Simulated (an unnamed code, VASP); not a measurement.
GaSb in VASP and in the unnamed code

```
Ga Sb
1.0
     0.04971    3.10989    3.10989
     3.10989    0.04971    3.10989
     3.10989    3.10989    0.04971
Ga Sb
1 1
Direct
  0.00111 0.00111 0.00111
  0.24889 0.24889 0.24889
```

Change from the starting cell: strained cell.

Alike in both runs: functional PBE; k mesh 12 × 12 × 12; occupations gaussian, width 0.1 eV; no spin polarisation.

The unnamed code relaxed the structure, and its values are those at the end. VASP's run is a single point on that final structure, the one shown.

|  | VASP | unnamed code |
| --- | --- | --- |
| version | VASP 6.6.1 | unnamed code |
| potentials or method | VASP PAW PBE potentials, release 64 (Ga_d, Sb) | scalar-relativistic, plane waves, PAW |
| plane-wave cutoff (eV) | 500 | 420 |
| valence electrons in the cell | 18 | 28 |

The unnamed code gave:

```
gap on the k mesh at the Fermi level (eV) : none
pressure (GPa)                            : 1.0
```

Task: Which values does VASP return?

Result: gap on the k mesh at the Fermi level (eV): none; pressure (GPa): 1.1.

A gap of «none» marks a metal or a gap that the smearing closes. With one functional, cell and mesh, what is left measures potentials, basis and numerics. VASP's potentials hold 18 valence electrons a cell and the unnamed code's 28, so a difference there can come from the potentials and not from the codes. The unnamed code's warnings: stress scf threshold loose.

Spin-orbit coupling is off throughout.

Run times:

- unnamed code: 23 s of wall time on 4 threads of an Intel Xeon Platinum 8259CL (Skylake/Cascade Lake), started by `dft run input.yaml --threads 4 --pin off --max-ram 8192MiB --backend cpu --events-out ev --progress --plain --runs-dir out`.

Each run was timed once on a shared host, so it is rough. The unnamed code's time covers its whole relaxation, of 5 steps. The unnamed code was a development build. These times show the scale of the cost.
